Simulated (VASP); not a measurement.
# Ir (Fm-3m) in VASP: notebook, part 2 of 2

VASP 6.6.1.

### Step 3. Single point, PBE

This run uses another cell than the first one, of 14.55 Å³/atom.

INCAR

```
SYSTEM = Ir
PREC = Accurate
ENCUT = 500
EDIFF = 1E-6
ISMEAR = 0
SIGMA = 0.1
LREAL = .False.
LASPH = .True.
NELM = 120
ALGO = Normal
ISIF = 2
LWAVE = .False.
LCHARG = .True.
GGA = PE
LELF = .True.
LVHAR = .True.
NBANDS = 10
GGA_COMPAT = .False.
```

KPOINTS

```
Automatic mesh
0
Gamma
  8 8 8
  0 0 0
```

POSCAR

```
Ir
1.0
    0.0000000000      1.9377832452      1.9377832452
    1.9377832452      0.0000000000      1.9377832452
    1.9377832452      1.9377832452      0.0000000000
Ir
1
Direct
    0.0000000000      0.0000000000      0.0000000000
```

Potentials or basis: VASP PAW PBE potentials, release 64 (Ir).

Command:

```sh
> cat potpaw_PBE.64/Ir/POTCAR > POTCAR
> mpirun -np 1 vasp_std > vasp.out
```

OUTCAR:

```text
SYSTEM = Ir
   PREC = Accurate
   ENCUT = 500
   EDIFF = 1E-6
   ISMEAR = 0
   LREAL = .False.
   LASPH = .True.
   NELM = 120
   ISIF = 2
   GGA = PE

 ion  position               nearest neighbor table
   1  0.000  0.000  0.000-

  LATTYP: Found a face centered cubic cell.
 ALAT       =     3.8755664904

  Lattice vectors:

 A1 = (   0.0000000000,   1.9377832452,   1.9377832452)
 A2 = (   1.9377832452,   0.0000000000,   1.9377832452)
 A3 = (   1.9377832452,   1.9377832452,   0.0000000000)

Analysis of symmetry for initial positions (statically):
=====================================================================
 Subroutine PRICEL returns:
 Original cell was already a primitive cell.

 Routine SETGRP: Setting up the symmetry group for a
 face centered cubic supercell.

 Subroutine GETGRP returns: Found 48 space group operations
 (whereof 48 operations were pure point group operations)
 out of a pool of 48 trial point group operations.

The static configuration has the point symmetry O_h .

Analysis of symmetry for dynamics (positions and initial velocities):
=====================================================================
 Subroutine PRICEL returns:
 Original cell was already a primitive cell.

 Routine SETGRP: Setting up the symmetry group for a
 face centered cubic supercell.

 Subroutine GETGRP returns: Found 48 space group operations
 (whereof 48 operations were pure point group operations)
 out of a pool of 48 trial point group operations.

The dynamic configuration has the point symmetry O_h .

 Subroutine INISYM returns: Found 48 space group operations
 (whereof 48 operations are pure point group operations),
 and found     1 'primitive' translations

----------------------------------------------------------------------------------------

                                     Primitive cell

  volume of cell :      14.5528

  direct lattice vectors                    reciprocal lattice vectors
     0.000000000  1.937783245  1.937783245    -0.258026795  0.258026795  0.258026795
     1.937783245  0.000000000  1.937783245     0.258026795 -0.258026795  0.258026795
     1.937783245  1.937783245  0.000000000     0.258026795  0.258026795 -0.258026795

  length of vectors
     2.740439346  2.740439346  2.740439346     0.446915519  0.446915519  0.446915519

  position of ions in fractional coordinates (direct lattice)
     0.000000000  0.000000000  0.000000000

  ion indices of the primitive-cell ions
   primitive index   ion index
                 1           1

----------------------------------------------------------------------------------------

 KPOINTS: Automatic mesh

Automatic generation of k-mesh.
 Grid dimensions read from file:
 generate k-points for:    8    8    8

 Generating k-lattice:

  Cartesian coordinates                     Fractional coordinates (reciprocal lattice)
    -0.032253349  0.032253349  0.032253349     0.125000000  0.000000000  0.000000000
     0.032253349 -0.032253349  0.032253349     0.000000000  0.125000000  0.000000000
     0.032253349  0.032253349 -0.032253349     0.000000000  0.000000000  0.125000000

  Length of vectors
     0.055864440  0.055864440  0.055864440

  Shift w.r.t. Gamma in fractional coordinates (k-lattice)
     0.000000000  0.000000000  0.000000000

 Subroutine IBZKPT returns following result:
 ===========================================

 Found     29 irreducible k-points:

 Following reciprocal coordinates:
            Coordinates               Weight
  0.000000  0.000000  0.000000      1.000000
  0.125000  0.000000  0.000000      8.000000
  0.250000  0.000000  0.000000      8.000000
  0.375000  0.000000  0.000000      8.000000
  0.500000  0.000000  0.000000      4.000000
  0.125000  0.125000  0.000000      6.000000
[... 16 lines left out ...]
  0.500000  0.250000  0.125000     48.000000
 -0.375000  0.250000  0.125000     24.000000
 [... further k-points ...]
   k-points           NKPTS =     29   k-points in BZ     NKDIM =     29   number of bands    NBANDS=     10
   number of dos      NEDOS =    301   number of ions     NIONS =      1
   total plane-waves  NPLWV =   8000
   dimension x,y,z NGX =    20 NGY =   20 NGZ =   20
   dimension x,y,z NGXF=    40 NGYF=   40 NGZF=   40
   ions per type =               1
   NGX,Y,Z   is equivalent  to a cutoff of  12.13, 12.13, 12.13 a.u.
   NGXF,Y,Z  is equivalent  to a cutoff of  24.27, 24.27, 24.27 a.u.
 SYSTEM =  Ir
   PREC   = accura    normal or accurate (medium, high low for compatibility)
   ISTART =      0    job   : 0-new  1-cont  2-samecut
   ICHARG =      2    charge: 1-file 2-atom 10-const
   ISPIN  =      1    spin polarized calculation?
   LNONCOLLINEAR =      F non collinear calculations
   LSORBIT =      F    spin-orbit coupling
   LASPH  =      T    aspherical Exc in radial PAW
   ENCUT  =  500.0 eV  36.75 Ry    6.06 a.u.   5.00  5.00  5.00*2*pi/ulx,y,z
   NELM   =    120;   NELMIN=  2; NELMDL= -5     # of ELM steps
   EDIFF  = 0.1E-05   stopping-criterion for ELM
   LREAL  =      F    real-space projection
   EDIFFG = 0.1E-04   stopping-criterion for IOM
   NSW    =      0    number of steps for IOM
   IBRION =     -1    ionic relax: 0-MD 1-quasi-New 2-CG
   NFREE  =      0    steps in history (QN), initial steepest desc. (CG)
   ISIF   =      2    stress and relaxation
   ISYM   =      2    0-nonsym 1-usesym 2-fastsym
   POTIM  = 0.5000    time-step for ionic-motion
   TEBEG  =    0.0;   TEEND  =   0.0 temperature during run
   PSTRESS=    0.0 pullay stress
   NELECT =       9.0000    total number of electrons
   NUPDOWN=      -1.0000    fix difference up-down
   EMIN   =  10.00;   EMAX   =-10.00  energy-range for DOS
   EFERMI =   0.00;   METHOD = LEGACY
   ISMEAR =     0;   SIGMA  =   0.10  broadening in eV -4-tet -1-fermi 0-gaus
   EFERMI_NEDOS =   21; number of points for ismear=-14 and -15
   IALGO  =     38    algorithm
   IMIX   =      4    mixing-type and parameters
     AMIX     =   0.40;   BMIX     =  1.00
     AMIX_MAG =   1.60;   BMIX_MAG =  1.00
  volume/ion in A,a.u.               =      14.55        98.21
  Fermi-wavevector in a.u.,A,eV,Ry     =   1.394785  2.635761 26.469101  1.945424
  Thomas-Fermi vector in A             =   2.518300
   LORBIT       =      0    0 simple, 1 ext, 2 COOP (PROOUT), +10 PAW based schemes
   GGA     = PE    functional components
   LHFCALC =     F    Hartree Fock is set to
   AEXX    =    0.0000 exact exchange contribution
   IVDW    =     0    specifies the selected vdW correction
   LEPSILON=     F    determine dielectric tensor
   LRPA    =     F    only Hartree local field effects (RPA)
 non-spin polarized calculation
 Gauss-broadening in eV      SIGMA  =   0.10
  energy-cutoff  :      500.00
  volume of cell :       14.55
 maximum number of plane-waves:       380
   NGX =  9   NGY =  9   NGZ =  9

 number of electron       9.0000000 magnetization

 Free energy of the ion-electron system (eV)
  ---------------------------------------------------
  ext. energy  EPLUGINS =         0.00000000
  ---------------------------------------------------
  free energy    TOTEN  =        -8.78194481 eV

  energy without entropy =       -8.77304611  energy(sigma->0) =       -8.77749546

 E-fermi :   9.9725     XC(G=0): -13.8194

 val. band max:        9.9286493817   @ k =  -0.3750   0.1250   0.0000
 cond. band min:       9.9923705606   @ k =  -0.3750   0.2500   0.0000
 fundamental gap:      0.0637211789
 Fermi energy:         9.9724571051

 k-point     1 :       0.0000    0.0000    0.0000
  band No.  band energies     occupation
      1      -0.8952      2.00000
      2       6.2005      2.00000
      3       6.2005      2.00000
      4       6.2005      2.00000
      5       8.7814      2.00000
      6       8.7814      2.00000
      7      24.2850      0.00000
      8      29.7252      0.00000
      9      29.7252      0.00000
     10      29.7252      0.00000

 k-point     2 :       0.1250    0.0000    0.0000
  band No.  band energies     occupation
      1      -0.2422      2.00000
      2       5.8950      2.00000
      3       6.4545      2.00000
      4       6.4545      2.00000
      5       8.6474      2.00000
      6       8.6474      2.00000
      7      25.3381      0.00000
      8      27.1540      0.00000
      9      30.7871      0.00000
     10      30.7871      0.00000
[... 274 lines left out ...]
 k-point    24 :      -0.3750    0.2500    0.1250
  band No.  band energies     occupation
      1       3.5453      2.00000
      2       4.9214      2.00000
      3       6.4568      2.00000
      4       7.4608      2.00000
      5      10.4720      0.00000
      6      14.9611      0.00000
      7      16.3640      0.00000
      8      25.4809      0.00000
      9      25.4826      0.00000
     10      29.5085      0.00000

 [... further k-points ...]
[... 5 lines left out ...]
  --------------------------------------------------------------------------------------
  -------------------------------------------------------------------------------------
  Total        0.0417430      0.0417430      0.0417430      0.0000000      0.0000000      0.0000000
  in kB        4.5956734      4.5956734      4.5956734      0.0000000      0.0000000      0.0000000
  external PRESSURE =       4.5956734 kB  Pullay stress =       0.0000000 kB

 VOLUME and BASIS-vectors are now :
 -----------------------------------------------------------------------------
  energy-cutoff  :      500.00
  volume of cell :       14.55
      direct lattice vectors                 reciprocal lattice vectors
     0.000000000  1.937783245  1.937783245    -0.258026795  0.258026795  0.258026795
     1.937783245  0.000000000  1.937783245     0.258026795 -0.258026795  0.258026795
     1.937783245  1.937783245  0.000000000     0.258026795  0.258026795 -0.258026795

 POSITION                                       TOTAL-FORCE (eV/Angst)
 -----------------------------------------------------------------------------------
      0.00000      0.00000      0.00000        -0.000000     -0.000000      0.000000
 -----------------------------------------------------------------------------------
    total drift:                                0.000000     -0.000000     -0.000000

  FREE ENERGIE OF THE ION-ELECTRON SYSTEM (eV)
  ---------------------------------------------------
  free  energy   TOTEN  =        -8.7819448068 eV

  energy  without entropy=       -8.7730461052  energy(sigma->0) =       -8.77749546
```

Wall time 5.4 s (1 thread of Intel Xeon 8481C, shared host); peak memory 0.12 GiB.

Results:

* Free energy: -8.7819 eV
* Pressure: 0.5 GPa
* Band gap on the k mesh: zero (an odd number of electrons rules out a gap without spin polarisation)

Caveat: spin-orbit coupling is left out, which moves the levels of the heavy elements.

The gap in the log of VASP goes by the Fermi energy; the results here count the filled bands.